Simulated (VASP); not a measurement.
# K7Ta8O24 (a cell with a defect) in VASP: single point with PBE

Aim: the single point of K7Ta8O24 (a cell with a defect) with PBE.

All numbers are computed with VASP 6.6.1; they aren't measurements. Logs are shortened: lines on timing, memory, paths and dates and some standing lists are left out, and cuts for length are marked.

### 1 The cell of the first run

The cell holds a defect, 39 atoms: a = 8.046 Å, b = 8.046 Å, c = 8.046 Å, α = 90.00°, β = 90.00°, γ = 90.00°.

### 2 Single point, PBE, collinear spin

The input, INCAR:

```
SYSTEM = K7Ta8O24
  ALGO = Normal
  EDIFF = 1E-6
  ENCUT = 520
  GGA = PE
  GGA_COMPAT = .FALSE.
  ISIF = 2
  ISMEAR = -1
  ISPIN = 2
  LASPH = .TRUE.
  LCHARG = .FALSE.
  LMAXMIX = 4
  LORBIT = 11
  LREAL = Auto
  LWAVE = .FALSE.
  MAGMOM = -0.01 0 -0.01 0 -0.01 0 -0.01 0 0.08 0.02 0.08 0.01 0.02 0.01 0.11 0.03 0.06 0.01 0.03 0.03 0.06 0.03 0.11 0.03 0.03 0.01 0.1 0.05 0.11 0.02 0.04 0.02 0 0 0 0 0 0 0
  NBANDS = 176
  NELM = 200
  NUPDOWN = 1.0
  PREC = Accurate
  SIGMA = 0.01
```

The input, KPOINTS:

```
k-points
0
G
  1 1 1
  0 0 0
```

The input, POSCAR:

```
K7Ta8O24
1.0
    8.0464028700      0.0000000000      0.0000000000
    0.0000000000      8.0464028700      0.0000000000
    0.0000000000      0.0000000000      8.0464028700
Ta O K
8 24 7
Direct
   -0.0095107095     -0.0090255237     -0.0205440869
   -0.0220520900     -0.0216908105      0.4860103407
   -0.0073002808      0.4766060141     -0.0169476973
   -0.0207039099      0.4868790518      0.4785325893
    0.4761976329     -0.0068651795     -0.0169903250
    0.4864354996     -0.0203033582      0.4786249287
    0.4799839211      0.4803823600     -0.0150922098
    0.4875618414      0.4880577152      0.4721018897
    0.0066116501      0.2491227487      0.0278754375
   -0.0033221056     -0.0031171693      0.2590312757
    0.2486666443      0.0074619679      0.0275886012
   -0.0232771094      0.2540471852      0.5032610305
    0.0233457115      0.0238244347      0.7524031667
    0.2534909118     -0.0225805249      0.5032755711
    0.0074410890      0.7568188044      0.0032091359
    0.0105880853      0.5161878006      0.2520103744
    0.2520577248      0.5181772610      0.0086649899
   -0.0028737065      0.7493661575      0.5296075860
    0.0219760311      0.4906094144      0.7523517151
    0.2576381066      0.5220284229      0.4979395221
    0.5175068993      0.2524550452      0.0091181117
    0.5158276396      0.0105430963      0.2520605832
    0.7562858955      0.0081586767      0.0031749591
    0.5213030056      0.2581189425      0.4979326868
    0.4905244075      0.0223734758      0.7523290963
    0.7488501505     -0.0021445608      0.5292748908
    0.5107422617      0.7610907755      0.0008054531
    0.5181617261      0.5187573960      0.2430528314
    0.7606504545      0.5113851576      0.0007791059
    0.5208672829      0.7517432445      0.5064286571
    0.5078335085      0.5079550535      0.7544711715
    0.7512391683      0.5215516881      0.5058425567
    0.2424853728      0.2430656321      0.6467852883
    0.2407250832      0.7471451650      0.2430666264
    0.2463495840      0.7398527138      0.7440825542
    0.7466653233      0.2410467176      0.2432587619
    0.7394842262      0.2468055642      0.7440212846
    0.7474948865      0.7479664015      0.2322550872
    0.7417516990      0.7421392014      0.7534677418
```

Potentials or basis: VASP PAW PBE potentials, release 64 (Ta_pv, O, K_sv).

Launch:

```sh
> cat potpaw_PBE.64/Ta_pv/POTCAR potpaw_PBE.64/O/POTCAR potpaw_PBE.64/K_sv/POTCAR > POTCAR
> mpirun -np 1 vasp_gam > vasp.out
```

OUTCAR:

```text
SYSTEM = K7Ta8O24
   EDIFF = 1E-6
   ENCUT = 520
   GGA = PE
   ISIF = 2
   ISMEAR = -1
   ISPIN = 2
   LASPH = .TRUE.
   LORBIT = 11
   LREAL = Auto
   NELM = 200
   NUPDOWN = 1.0
   PREC = Accurate

 ion  position               nearest neighbor table
   1  0.990  0.991  0.979-  13 1.86  15 1.90  23 1.90  11 2.12   9 2.12  10 2.25  39 3.36  38 3.43
                            37 3.45  35 3.45  34 3.52  36 3.52
   2  0.978  0.978  0.486-  10 1.84  18 1.88  26 1.88  13 2.21  14 2.22  12 2.22  33 3.28  38 3.32
                            36 3.43  34 3.43  39 3.44  35 3.56  37 3.56
   3  0.993  0.477  0.983-   9 1.87  19 1.87  29 1.89  17 2.12  16 2.19  15 2.26  37 3.36  36 3.45
                            39 3.47  35 3.51  38 3.56  34 3.62
   4  0.979  0.487  0.479-  16 1.86  32 1.87  12 1.88  18 2.16  19 2.23  20 2.26  33 3.19  36 3.32
                            38 3.44  37 3.47  34 3.52  39 3.57  35 3.65
   5  0.476  0.993  0.983-  11 1.87  25 1.87  27 1.89  21 2.12  22 2.19  23 2.26  35 3.36  34 3.45
                            39 3.47  37 3.51  38 3.56  36 3.62
   6  0.486  0.980  0.479-  22 1.85  30 1.87  14 1.88  26 2.16  25 2.23  24 2.26  33 3.19  34 3.32
                            38 3.44  35 3.47  36 3.52  39 3.57  37 3.65
   7  0.480  0.480  0.985-  17 1.87  21 1.87  31 1.88  28 2.12  29 2.28  27 2.28  35 3.41  37 3.41
                            39 3.51  34 3.55  36 3.55  38 3.64
   8  0.488  0.488  0.472-  28 1.88  24 1.88  20 1.88  32 2.16  30 2.16  31 2.28  33 3.12  34 3.42
                            36 3.42  38 3.53  35 3.56  37 3.56  39 3.67
   9  0.007  0.249  0.028-   3 1.87   1 2.12  36 2.72
[... 19 lines left out ...]
  29  0.761  0.511  0.001-   3 1.89   7 2.28  38 2.67  39 2.73
  30  0.521  0.752  0.506-   6 1.87   8 2.16  39 2.67  38 2.86
  31  0.508  0.508  0.754-   7 1.88   8 2.28  39 2.66  37 2.81  35 2.81
  32  0.751  0.522  0.506-   4 1.87   8 2.16  39 2.67  38 2.86
  33  0.242  0.243  0.647-  14 2.43  12 2.43  24 2.55  20 2.55  13 2.64  19 2.80  25 2.80   8 3.12
                             4 3.19   6 3.19   2 3.28
  34  0.241  0.747  0.243-  16 2.62  17 2.64  15 2.69  11 2.72  20 2.74  14 2.80  10 2.81   6 3.32
                             8 3.42   2 3.43   5 3.45   4 3.52   1 3.52   7 3.55   3 3.62
  35  0.246  0.740  0.744-  20 2.65  18 2.65  19 2.70  14 2.72  17 2.78  31 2.81  15 2.84   5 3.36
                             7 3.41   1 3.45   6 3.47   3 3.51   2 3.56   8 3.56   4 3.65
  36  0.747  0.241  0.243-  22 2.63  21 2.64  23 2.69   9 2.72  24 2.74  12 2.80  10 2.81   4 3.32
                             8 3.42   2 3.43   3 3.45   6 3.52   1 3.52   7 3.55   5 3.62
  37  0.739  0.247  0.744-  26 2.65  24 2.65  25 2.70  12 2.72  21 2.78  31 2.81  23 2.84   3 3.36
                             7 3.41   1 3.45   4 3.47   5 3.51   2 3.56   8 3.56   6 3.65
  38  0.747  0.748  0.232-  28 2.61  29 2.67  27 2.67  15 2.79  23 2.79  22 2.82  16 2.83  10 2.84
                            32 2.86  30 2.86   2 3.32   1 3.43   6 3.44   4 3.44   8 3.53   5 3.56
  39  0.742  0.742  0.753-  31 2.66  30 2.67  32 2.67  29 2.73  27 2.73  18 2.73  26 2.74   1 3.36
                             2 3.44   3 3.47   5 3.47   7 3.51   6 3.57   4 3.57   8 3.67

  LATTYP: Found a simple cubic cell.
 ALAT       =     8.0464028700

  Lattice vectors:

 A1 = (   8.0464028700,   0.0000000000,   0.0000000000)
 A2 = (   0.0000000000,   8.0464028700,   0.0000000000)
 A3 = (   0.0000000000,   0.0000000000,   8.0464028700)

Analysis of symmetry for initial positions (statically):
=====================================================================
 Subroutine PRICEL returns:
 Original cell was already a primitive cell.

 Routine SETGRP: Setting up the symmetry group for a
 simple cubic supercell.

 Subroutine GETGRP returns: Found  1 space group operations
 (whereof  1 operations were pure point group operations)
 out of a pool of 48 trial point group operations.

The static configuration has the point symmetry C_1 .

Analysis of symmetry for dynamics (positions and initial velocities):
=====================================================================
 Subroutine PRICEL returns:
 Original cell was already a primitive cell.

 Routine SETGRP: Setting up the symmetry group for a
 simple cubic supercell.

 Subroutine GETGRP returns: Found  1 space group operations
 (whereof  1 operations were pure point group operations)
 out of a pool of 48 trial point group operations.

The dynamic configuration has the point symmetry C_1 .

Analysis of structural, dynamic, and magnetic symmetry:
=====================================================================
 Subroutine PRICEL returns:
 Original cell was already a primitive cell.

 Routine SETGRP: Setting up the symmetry group for a
 simple cubic supercell.

 Subroutine GETGRP returns: Found  1 space group operations
[... 143 lines left out ...]
 SYSTEM =  K7Ta8O24
   PREC   = accura    normal or accurate (medium, high low for compatibility)
   ISTART =      0    job   : 0-new  1-cont  2-samecut
   ICHARG =      2    charge: 1-file 2-atom 10-const
   ISPIN  =      2    spin polarized calculation?
   LNONCOLLINEAR =      F non collinear calculations
   LSORBIT =      F    spin-orbit coupling
   LASPH  =      T    aspherical Exc in radial PAW
   ENCUT  =  520.0 eV  38.22 Ry    6.18 a.u.  14.96 14.96 14.96*2*pi/ulx,y,z
   NELM   =    200;   NELMIN=  2; NELMDL= -5     # of ELM steps
   EDIFF  = 0.1E-05   stopping-criterion for ELM
   LREAL  =      T    real-space projection
   EDIFFG = 0.1E-04   stopping-criterion for IOM
   NSW    =      0    number of steps for IOM
   IBRION =     -1    ionic relax: 0-MD 1-quasi-New 2-CG
   NFREE  =      0    steps in history (QN), initial steepest desc. (CG)
   ISIF   =      2    stress and relaxation
   ISYM   =      2    0-nonsym 1-usesym 2-fastsym
   POTIM  = 0.5000    time-step for ionic-motion
   TEBEG  =    0.0;   TEEND  =   0.0 temperature during run
   PSTRESS=    0.0 pullay stress
   NELECT =     295.0000    total number of electrons
   NUPDOWN=       1.0000    fix difference up-down
   EMIN   =  10.00;   EMAX   =-10.00  energy-range for DOS
   EFERMI =   0.00;   METHOD = LEGACY
   ISMEAR =    -1;   SIGMA  =   0.01  broadening in eV -4-tet -1-fermi 0-gaus
   EFERMI_NEDOS =   21; number of points for ismear=-14 and -15
   IALGO  =     38    algorithm
   IMIX   =      4    mixing-type and parameters
     AMIX     =   0.40;   BMIX     =  1.00
     AMIX_MAG =   1.60;   BMIX_MAG =  1.00
  volume/ion in A,a.u.               =      13.36        90.14
  Fermi-wavevector in a.u.,A,eV,Ry     =   1.354400  2.559446 24.958532  1.834400
  Thomas-Fermi vector in A             =   2.481575
   LORBIT       =     11    0 simple, 1 ext, 2 COOP (PROOUT), +10 PAW based schemes
   GGA     = PE    functional components
   LHFCALC =     F    Hartree Fock is set to
   AEXX    =    0.0000 exact exchange contribution
   IVDW    =     0    specifies the selected vdW correction
   LEPSILON=     F    determine dielectric tensor
   LRPA    =     F    only Hartree local field effects (RPA)
 spin polarized calculation
  energy-cutoff  :      520.00
  volume of cell :      520.96
 maximum number of plane-waves:      6975
 NGX is ok and might be reduce to    60

 number of electron     294.9999979 magnetization       1.0000008

 Free energy of the ion-electron system (eV)
  ---------------------------------------------------
  ext. energy  EPLUGINS =         0.00000000
  ---------------------------------------------------
  free energy    TOTEN  =      -319.14868818 eV

  energy without entropy =     -319.14219462  energy(sigma->0) =     -319.14544140

 E-fermi :   1.2299     XC(G=0): -10.4869

 val. band max:        1.2069546006   @ k =   0.0000   0.0000   0.0000
 cond. band min:       1.2524207421   @ k =   0.0000   0.0000   0.0000
 fundamental gap:      0.0454661415
 Fermi energy:         1.3707133797

 spin component 1

 k-point     1 :       0.0000    0.0000    0.0000
  band No.  band energies     occupation
      1     -32.8737      1.00000
      2     -32.8446      1.00000
      3     -32.8193      1.00000
      4     -32.8068      1.00000
      5     -32.7913      1.00000
      6     -32.7739      1.00000
[... 151 lines left out ...]
    158       6.2895      0.00000
    159       6.3277      0.00000
 Fermi energy:         1.2299202397

 spin component 2

 k-point     1 :       0.0000    0.0000    0.0000
  band No.  band energies     occupation
      1     -32.8825      1.00000
      2     -32.8492      1.00000
      3     -32.8284      1.00000
      4     -32.8111      1.00000
      5     -32.7965      1.00000
      6     -32.7844      1.00000
[... 151 lines left out ...]
    158       6.2983      0.00000
    159       6.3463      0.00000
 [bands above 159 left out]

------------------------ aborting loop because EDIFF is reached ----------------------------------------

  FORCE on cell =-STRESS in cart. coord.  units (eV):
  Direction    XX          YY          ZZ          XY          YZ          ZX
  --------------------------------------------------------------------------------------
  -------------------------------------------------------------------------------------
  Total       14.3711424     14.4712139     15.3758902      1.5079189      1.2985716      1.3007164
  in kB       44.1973832     44.5051456     47.2874106      4.6374929      3.9936607      4.0002569
  external PRESSURE =      45.3299798 kB  Pullay stress =       0.0000000 kB

 VOLUME and BASIS-vectors are now :
 -----------------------------------------------------------------------------
  energy-cutoff  :      520.00
  volume of cell :      520.96
      direct lattice vectors                 reciprocal lattice vectors
     8.046402870  0.000000000  0.000000000     0.124279136  0.000000000  0.000000000
     0.000000000  8.046402870  0.000000000     0.000000000  0.124279136  0.000000000
     0.000000000  0.000000000  8.046402870     0.000000000  0.000000000  0.124279136

 POSITION                                       TOTAL-FORCE (eV/Angst)
 -----------------------------------------------------------------------------------
      7.96988      7.97378      7.88110         0.014074      0.016175      0.096535
      7.86896      7.87187      3.91064         0.159187      0.169448     -0.030851
      7.98766      3.83496      7.91003         0.041171      0.094383      0.053534
      7.87981      3.91762      3.85047         0.197423      0.006039      0.005081
      3.83168      7.99116      7.90969         0.093718      0.043877      0.051600
      3.91406      7.88303      3.85121        -0.002413      0.202090      0.002958
[... 31 lines left out ...]
      6.01465      6.01844      1.86882        -0.014798     -0.015011      0.018044
      5.96843      5.97155      6.06271         0.001399      0.003014     -0.079324
 -----------------------------------------------------------------------------------
    total drift:                                0.000550      0.004118      0.004903

  FREE ENERGIE OF THE ION-ELECTRON SYSTEM (eV)
  ---------------------------------------------------
  free  energy   TOTEN  =      -319.1486881780 eV

  energy  without entropy=     -319.1421946154  energy(sigma->0) =     -319.14544140

 total charge

# of ion       s       p       d       tot
------------------------------------------
    1        0.339   6.347   2.174   8.859
    2        0.339   6.341   2.214   8.894
    3        0.338   6.337   2.185   8.860
    4        0.340   6.336   2.210   8.886
    5        0.338   6.337   2.185   8.860
    6        0.340   6.336   2.210   8.886
[... 31 lines left out ...]
   38        1.962   5.608   0.050   7.621
   39        1.962   5.609   0.049   7.620
--------------------------------------------------
tot         54.019 173.860  17.942 245.822

 magnetization (x)

# of ion       s       p       d       tot
------------------------------------------
    1       -0.001  -0.001  -0.021  -0.023
    2       -0.000  -0.001  -0.009  -0.010
    3       -0.001  -0.001  -0.017  -0.019
    4       -0.000  -0.001  -0.008  -0.009
    5       -0.001  -0.001  -0.017  -0.019
    6       -0.000  -0.001  -0.008  -0.009
[... 31 lines left out ...]
   38       -0.000  -0.000  -0.000  -0.001
   39       -0.000  -0.000  -0.000  -0.001
--------------------------------------------------
tot          0.009   0.940  -0.101   0.848
```

Wall time 8.3 min (1 thread of Oxide Virtual Turin-like, shared host); peak memory 0.63 GiB.

What came out:

```yaml
Free_energy: -319.1487 eV
Pressure: 4.5 GPa
Largest_force: 2.171 eV/Å
Net_moment: 1.00 μB per cell
Site_moments: Ta -0.02, -0.01 (each value once); O +0.07, +0.02, +0.03, +0.09, +0.05, +0.01, +0.08 (each value once); K -0.00 μB
Valence_electrons_inside_the_program's_atomic_spheres: Ta 8.86, 8.89, 8.87 (each value once); O 5.06, 5.07, 5.04, 5.08, 5.05 (each value once); K 7.67, 7.62 (each value once)
```

Forces in eV/Å, atoms in the order of the input:
```
Ta   0.014  0.016  0.097
Ta   0.159  0.169 -0.031
Ta   0.041  0.094  0.054
Ta   0.197  0.006  0.005
Ta   0.094  0.044  0.052
Ta  -0.002  0.202  0.003
Ta   0.086  0.085  0.047
Ta  -0.003 -0.008 -0.003
O    0.035 -0.107 -0.031
O   -0.025 -0.024 -0.308
O   -0.107  0.030 -0.029
O    0.331 -0.198 -0.118
O   -0.016 -0.017 -0.114
O   -0.193  0.327 -0.119
O    0.021 -0.142 -0.019
O   -0.027  0.074 -0.224
O   -0.109  0.003 -0.017
O    0.075 -0.083 -0.074
O    0.001  0.024 -0.150
O   -0.209 -0.107 -0.055
O    0.007 -0.106 -0.021
O    0.072 -0.023 -0.227
O   -0.138  0.014 -0.018
O   -0.105 -0.208 -0.054
O    0.020  0.004 -0.145
O   -0.071  0.074 -0.074
O    0.009 -0.144 -0.022
O    0.019  0.017 -0.127
O   -0.148  0.007 -0.022
O   -0.088 -0.086 -0.001
O   -0.037 -0.035 -0.184
O   -0.081 -0.088  0.004
K    0.132  0.131  2.163
K    0.015  0.008 -0.024
K   -0.001  0.039 -0.062
K    0.005  0.020 -0.028
K    0.038  0.002 -0.060
K   -0.015 -0.015  0.018
K    0.001  0.003 -0.079
```

Caveat: the k points lie up to 0.78 Å⁻¹ apart; spin-orbit coupling is left out, which moves the levels of the heavy elements; the total moment is fixed, so each spin has its own Fermi level and the state may be an excited one.
